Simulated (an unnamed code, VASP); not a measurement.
**GdN in VASP and in the unnamed code**

POSCAR

```
GdN
1.0
    0.0000000000      2.4927984072      2.4927984072
    2.4927984072      0.0000000000      2.4927984072
    2.4927984072      2.4927984072      0.0000000000
Gd N
1 1
Direct
    0.5000000000      0.5000000000      0.5000000000
    0.0000000000      0.0000000000      0.0000000000
```

INCAR.step1

```
SYSTEM = GdN
ALGO = Normal
EDIFF = 1E-4
ENCUT = 520
GGA = PE
ISMEAR = 0
ISPIN = 2
LASPH = .True.
LCHARG = .False.
LMAXMIX = 6
LREAL = .False.
LWAVE = .True.
MAGMOM = 7 0
NBANDS = 22
NELM = 150
PREC = Accurate
SIGMA = 0.05
```

The input INCAR.step2:

```
SYSTEM = GdN
ALGO = Normal
EDIFF = 1E-6
ENCUT = 520
ISIF = 2
ISMEAR = 0
ISPIN = 2
ISTART = 1
LASPH = .True.
LCHARG = .False.
LMAXMIX = 6
LMIXTAU = .True.
LORBIT = 11
LREAL = .False.
LWAVE = .False.
MAGMOM = 7 0
METAGGA = R2SCAN
NBANDS = 22
NELM = 150
PREC = Accurate
SIGMA = 0.05
```

File KPOINTS:

```
k-points
0
Gamma
  12 12 12
  0 0 0
```

Input for the unnamed code:

```yaml
crystal:
  lattice:
    - [0.0, 2.4927984072, 2.4927984072]
    - [2.4927984072, 0.0, 2.4927984072]
    - [2.4927984072, 2.4927984072, 0.0]
  atoms:
    - { symbol: Gd, position: [0.5, 0.5, 0.5], spin: 7.0 }
    - { symbol: "N", position: [0.0, 0.0, 0.0] }
basis:
  ecutwfc: 500
  ecutrho_ratio: 4
kpoints:
  mp_grid: { grid: [12, 12, 12] }
hamiltonian:
  xc: r2scan
scf:
  occupations: { method: gaussian, width: 0.05 }
output:
  forces: true
  stress: true
  eigenvalues: true
  populations: true
  hubbard: { sites: [{ species: Gd, l: f }] }
  write_density: true
  write_potential: true
  elf: true
  volumetric_format: npy
magnetization:
  spin_polarized: true
```

Alike in both runs: task single point; functional r2SCAN; k mesh 12 × 12 × 12; occupations gaussian, width 0.05 eV; collinear spin.

```csv
,VASP,unnamed code
version,VASP 6.6.1,unnamed code
potentials or method,"VASP PAW PBE potentials, release 64 (Gd, N)","scalar-relativistic, plane waves, PAW"
plane-wave cutoff (eV),520,500
valence electrons in the cell,23,23
```

|  | VASP | unnamed code | unnamed code less VASP |
| --- | --- | --- | --- |
| gap on the k mesh at the Fermi level (eV) | none | none | - |
| pressure (GPa) | -1.1 | -1.1 | 0.00 |
| net moment per atom (μB) | 3.50 | 3.50 | 0.000 |
| size of the moment on the site where the two differ most (μB) | 6.79 | 6.93 | +0.139 |

VASP's potentials were made for PBE, not for r2SCAN. Site moments also hang on the region over which each program counts them. A gap of «none» marks a metal or a gap that the smearing closes. The unnamed code's warnings: stability check not made.

Neither program's run includes spin-orbit coupling.

Time and hardware:

- unnamed code: 11 s of wall time on 2 threads of an Intel Xeon Platinum 8259CL (Skylake/Cascade Lake), started by `dft run input.yaml --threads 2 --pin off --max-ram 3072MiB --backend cpu --events-out ev --progress --plain --runs-dir out`.

Each run was timed once on a host shared with other jobs, which can slow it. A time includes anything else that the run computed. The unnamed code was a development build.
